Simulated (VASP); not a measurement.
# Y (Fm-3m) in VASP: relaxation of cell and atoms with r2SCAN

Aim: the relaxation of cell and atoms of Y with r2SCAN.

Everything below comes from runs of VASP 6.6.1. Logs are shortened: lines on timing, memory, paths and dates and some standing lists are left out, and cuts for length are marked.

## Step 1: The cell of the first run

It takes space group Fm-3m (No. 225, cubic). The conventional cell has a = 4.970 Å, b = 4.970 Å, c = 4.970 Å, α = 90.00°, β = 90.00°, γ = 90.00°. Within 4.6 Å of Y (site symmetry m-3m) lie 12 Y at 3.51 Å.

This isn't the form of Y at room conditions, which is hcp.

## Step 2: Relaxation of cell and atoms, r2SCAN

Contents of POSCAR:

```
Y
1.0
    0.0000000000      2.4850000000      2.4850000000
    2.4850000000      0.0000000000      2.4850000000
    2.4850000000      2.4850000000      0.0000000000
Y
1
Direct
    0.0000000000      0.0000000000      0.0000000000
```

Contents of INCAR.step1:

```
PREC = Accurate
ENCUT = 600
ISMEAR = -1
SIGMA = 0.1
LREAL = F
LASPH = T
NELM = 100
GGA = PE
ALGO = Normal
EDIFF = 1E-4
LWAVE = T
LCHARG = F
```

Contents of INCAR.step2:

```
PREC = Accurate
ENCUT = 600
EDIFF = 1E-7
ISMEAR = -1
SIGMA = 0.1
LREAL = F
LASPH = T
NELM = 100
ALGO = Normal
ISIF = 3
LWAVE = F
LCHARG = F
METAGGA = R2SCAN
LMIXTAU = T
IBRION = 2
NSW = 80
EDIFFG = -0.02
ISTART = 1
```

Contents of KPOINTS:

```
regular mesh
0
Gamma
  15 15 15
```

Potentials or basis: VASP PAW PBE potentials, release 64 (Y_sv).

On the command line:

```sh
$ cat potpaw_PBE.64/Y_sv/POTCAR > POTCAR
$ cp INCAR.step1 INCAR
$ mpirun -np 1 vasp_std > vasp.out
$ cp INCAR.step2 INCAR
$ mpirun -np 1 vasp_std > vasp.out
```

OUTCAR:

```text
PREC = Accurate
   ENCUT = 600
   EDIFF = 1E-7
   ISMEAR = -1
   LREAL = F
   LASPH = T
   NELM = 100
   ISIF = 3
   METAGGA = R2SCAN
   IBRION = 2
   NSW = 80
   EDIFFG = -0.02
   ISTART = 1

 ion  position               nearest neighbor table
   1  0.000  0.000  0.000-

  LATTYP: Found a face centered cubic cell.
 ALAT       =     4.9700000000

  Lattice vectors:

 A1 = (   0.0000000000,   2.4850000000,   2.4850000000)
 A2 = (   2.4850000000,   0.0000000000,   2.4850000000)
 A3 = (   2.4850000000,   2.4850000000,   0.0000000000)

Analysis of symmetry for initial positions (statically):
=====================================================================
 Subroutine PRICEL returns:
 Original cell was already a primitive cell.

 Routine SETGRP: Setting up the symmetry group for a
 face centered cubic supercell.

 Subroutine GETGRP returns: Found 48 space group operations
 (whereof 48 operations were pure point group operations)
 out of a pool of 48 trial point group operations.

The static configuration has the point symmetry O_h .

Analysis of symmetry for dynamics (positions and initial velocities):
=====================================================================
 Subroutine PRICEL returns:
 Original cell was already a primitive cell.

 Routine SETGRP: Setting up the symmetry group for a
 face centered cubic supercell.

 Subroutine GETGRP returns: Found 48 space group operations
 (whereof 48 operations were pure point group operations)
 out of a pool of 48 trial point group operations.

The dynamic configuration has the point symmetry O_h .

 Subroutine INISYM returns: Found 48 space group operations
 (whereof 48 operations are pure point group operations),
 and found     1 'primitive' translations

----------------------------------------------------------------------------------------

                                     Primitive cell

  volume of cell :      30.6909

  direct lattice vectors                    reciprocal lattice vectors
     0.000000000  2.485000000  2.485000000    -0.201207243  0.201207243  0.201207243
     2.485000000  0.000000000  2.485000000     0.201207243 -0.201207243  0.201207243
     2.485000000  2.485000000  0.000000000     0.201207243  0.201207243 -0.201207243

  length of vectors
     3.514320702  3.514320702  3.514320702     0.348501169  0.348501169  0.348501169

  position of ions in fractional coordinates (direct lattice)
     0.000000000  0.000000000  0.000000000

  ion indices of the primitive-cell ions
   primitive index   ion index
                 1           1

----------------------------------------------------------------------------------------

 KPOINTS: regular mesh

Automatic generation of k-mesh.
 Grid dimensions read from file:
 generate k-points for:   15   15   15

 Generating k-lattice:

  Cartesian coordinates                     Fractional coordinates (reciprocal lattice)
    -0.013413816  0.013413816  0.013413816     0.066666667  0.000000000  0.000000000
     0.013413816 -0.013413816  0.013413816     0.000000000  0.066666667  0.000000000
     0.013413816  0.013413816 -0.013413816     0.000000000  0.000000000  0.066666667

  Length of vectors
     0.023233411  0.023233411  0.023233411

  Shift w.r.t. Gamma in fractional coordinates (k-lattice)
     0.000000000  0.000000000  0.000000000

 Subroutine IBZKPT returns following result:
 ===========================================

 Found    120 irreducible k-points:

 Following reciprocal coordinates:
            Coordinates               Weight
  0.000000  0.000000  0.000000      1.000000
  0.066667  0.000000  0.000000      8.000000
  0.133333  0.000000  0.000000      8.000000
  0.200000  0.000000  0.000000      8.000000
  0.266667  0.000000  0.000000      8.000000
  0.333333  0.000000  0.000000      8.000000
[... 16 lines left out ...]
  0.133333  0.133333  0.000000      6.000000
  0.200000  0.133333  0.000000     24.000000
 [... further k-points ...]
   k-points           NKPTS =    120   k-points in BZ     NKDIM =    120   number of bands    NBANDS=      9
   number of dos      NEDOS =    301   number of ions     NIONS =      1
   total plane-waves  NPLWV =  21952
   dimension x,y,z NGX =    28 NGY =   28 NGZ =   28
   dimension x,y,z NGXF=    56 NGYF=   56 NGZF=   56
   ions per type =               1
   NGX,Y,Z   is equivalent  to a cutoff of  13.25, 13.25, 13.25 a.u.
   NGXF,Y,Z  is equivalent  to a cutoff of  26.49, 26.49, 26.49 a.u.
 SYSTEM =  unknown system
   PREC   = accura    normal or accurate (medium, high low for compatibility)
   ISTART =      1    job   : 0-new  1-cont  2-samecut
   ICHARG =      0    charge: 1-file 2-atom 10-const
   ISPIN  =      1    spin polarized calculation?
   LNONCOLLINEAR =      F non collinear calculations
   LSORBIT =      F    spin-orbit coupling
   LASPH  =      T    aspherical Exc in radial PAW
   ENCUT  =  600.0 eV  44.10 Ry    6.64 a.u.   7.02  7.02  7.02*2*pi/ulx,y,z
   NELM   =    100;   NELMIN=  2; NELMDL=  0     # of ELM steps
   EDIFF  = 0.1E-06   stopping-criterion for ELM
   LREAL  =      F    real-space projection
   EDIFFG = -.2E-01   stopping-criterion for IOM
   NSW    =     80    number of steps for IOM
   IBRION =      2    ionic relax: 0-MD 1-quasi-New 2-CG
   NFREE  =      1    steps in history (QN), initial steepest desc. (CG)
   ISIF   =      3    stress and relaxation
   ISYM   =      2    0-nonsym 1-usesym 2-fastsym
   POTIM  = 0.5000    time-step for ionic-motion
   TEBEG  =    0.0;   TEEND  =   0.0 temperature during run
   PSTRESS=    0.0 pullay stress
   NELECT =      11.0000    total number of electrons
   NUPDOWN=      -1.0000    fix difference up-down
   EMIN   =  10.00;   EMAX   =-10.00  energy-range for DOS
   EFERMI =   0.00;   METHOD = LEGACY
   ISMEAR =    -1;   SIGMA  =   0.10  broadening in eV -4-tet -1-fermi 0-gaus
   EFERMI_NEDOS =   21; number of points for ismear=-14 and -15
   IALGO  =     38    algorithm
   IMIX   =      4    mixing-type and parameters
     AMIX     =   0.40;   BMIX     =  1.00
     AMIX_MAG =   1.60;   BMIX_MAG =  1.00
  volume/ion in A,a.u.               =      30.69       207.11
  Fermi-wavevector in a.u.,A,eV,Ry     =   1.162883  2.197530 18.399114  1.352297
  Thomas-Fermi vector in A             =   2.299439
   LORBIT       =      0    0 simple, 1 ext, 2 COOP (PROOUT), +10 PAW based schemes
   METAGGA = R2SCAN    functional components
   LHFCALC =     F    Hartree Fock is set to
   AEXX    =    0.0000 exact exchange contribution
   IVDW    =     0    specifies the selected vdW correction
   LEPSILON=     F    determine dielectric tensor
   LRPA    =     F    only Hartree local field effects (RPA)
 conjugate gradient relaxation of ions
 non-spin polarized calculation
  energy-cutoff  :      600.00
  volume of cell :       30.69
 maximum number of plane-waves:      1039
   NGX = 13   NGY = 13   NGZ = 13

--------------------------------------- Ionic step        1  -------------------------------------------

 number of electron      10.9999999 magnetization

 Free energy of the ion-electron system (eV)
  ---------------------------------------------------
  ext. energy  EPLUGINS =         0.00000000
  ---------------------------------------------------
  free energy    TOTEN  =       -20.22138134 eV

  energy without entropy =      -20.17273614  energy(sigma->0) =      -20.19705874

------------------------ aborting loop because EDIFF is reached ----------------------------------------

  FORCE on cell =-STRESS in cart. coord.  units (eV):
  Direction    XX          YY          ZZ          XY          YZ          ZX
  --------------------------------------------------------------------------------------
  -------------------------------------------------------------------------------------
  Total        0.6806305      0.6806305      0.6806305     -0.0000000      0.0000000      0.0000000
  in kB       35.5314423     35.5314423     35.5314423     -0.0000000      0.0000000      0.0000000
  external PRESSURE =      35.5314423 kB  Pullay stress =       0.0000000 kB
[... 20 lines left out ...]
  energy  without entropy=      -20.1727361431  energy(sigma->0) =      -20.19705874

--------------------------------------- Ionic step        2  -------------------------------------------

 number of electron      11.0000001 magnetization

 E-fermi :   2.9520     XC(G=0):  -9.9587

 val. band max:        2.9398664093   @ k =  -0.4000   0.4000   0.2000
 cond. band min:       2.9736939785   @ k =   0.4000   0.2667   0.0667
 fundamental gap:      0.0338275692
 Fermi energy:         2.9520313311

 k-point     1 :       0.0000    0.0000    0.0000
  band No.  band energies     occupation
      1     -41.3289      2.00000
      2     -20.3861      2.00000
      3     -20.3861      2.00000
      4     -20.3861      2.00000
      5      -1.9928      2.00000
      6       4.9576      0.00000
      7       4.9576      0.00000
      8       4.9576      0.00000
      9       7.0034      0.00000
[... 308 lines left out ...]
  energy  without entropy=      -20.1922005970  energy(sigma->0) =      -20.22085904

--------------------------------------- Ionic step        3  -------------------------------------------

 number of electron      11.0000001 magnetization

 Free energy of the ion-electron system (eV)
  ---------------------------------------------------
  ext. energy  EPLUGINS =         0.00000000
  ---------------------------------------------------
  free energy    TOTEN  =       -20.25001932 eV

  energy without entropy =      -20.19374708  energy(sigma->0) =      -20.22188320

 E-fermi :   3.0097     XC(G=0): -10.0069

 val. band max:        2.9944301594   @ k =  -0.4000   0.4000   0.2000
 cond. band min:       3.0210491886   @ k =   0.4000   0.2667   0.0667
 fundamental gap:      0.0266190293
 Fermi energy:         3.0096517334

 k-point     1 :       0.0000    0.0000    0.0000
  band No.  band energies     occupation
      1     -41.2395      2.00000
      2     -20.2896      2.00000
      3     -20.2896      2.00000
      4     -20.2896      2.00000
      5      -1.9532      2.00000
      6       5.0285      0.00000
      7       5.0285      0.00000
      8       5.0285      0.00000
      9       7.1030      0.00000
[... 304 lines left out ...]
  FREE ENERGIE OF THE ION-ELECTRON SYSTEM (eV)
  ---------------------------------------------------
  free  energy   TOTEN  =       -20.2500193240 eV

  energy  without entropy=      -20.1937470823  energy(sigma->0) =      -20.22188320

 reached required accuracy - stopping structural energy minimisation
```

Wall time 19 min (1 thread of Intel Xeon 8259CL, shared host); peak memory 0.24 GiB.

Results:

```
Free energy                           : -20.2500 eV
Relaxed volume                        : 33.42 Å³/atom
Relaxed cell                          : a = 3.616 Å, b = 3.616 Å, c = 3.616 Å, α = 60.00°, β = 60.00°, γ = 60.00°
Space group after relaxing (to 0.1 Å) : Fm-3m (No. 225)
Energy gained by relaxing             : 28.6 meV/atom
Ionic steps                           : 3
Pressure after relaxing               : 0.0 GPa
Band gap on the k mesh                : zero (an odd number of electrons rules out a gap without spin polarisation)
```

The path:
```csv
step,energy change (eV),largest force (eV/Å),pressure (GPa),volume (Å³)
1,0.0000,0.0000,3.55,30.69
2,-0.0281,0.0000,-0.41,33.81
3,-0.0286,0.0000,0.01,33.42
```

Final structure:
```xyz
1
Lattice="0.0000 2.5566 2.5566 2.5566 0.0000 2.5566 2.5566 2.5566 0.0000" Properties=species:S:1:pos:R:3 pbc="T T T"
Y     0.0000    0.0000    0.0000
```

Caveat: the PAW data sets were made with another functional, which shifts forces and pressure a little. Zero-point motion and thermal expansion aren't in these numbers.

The gap in the log of VASP goes by the Fermi energy; the results here count the filled bands.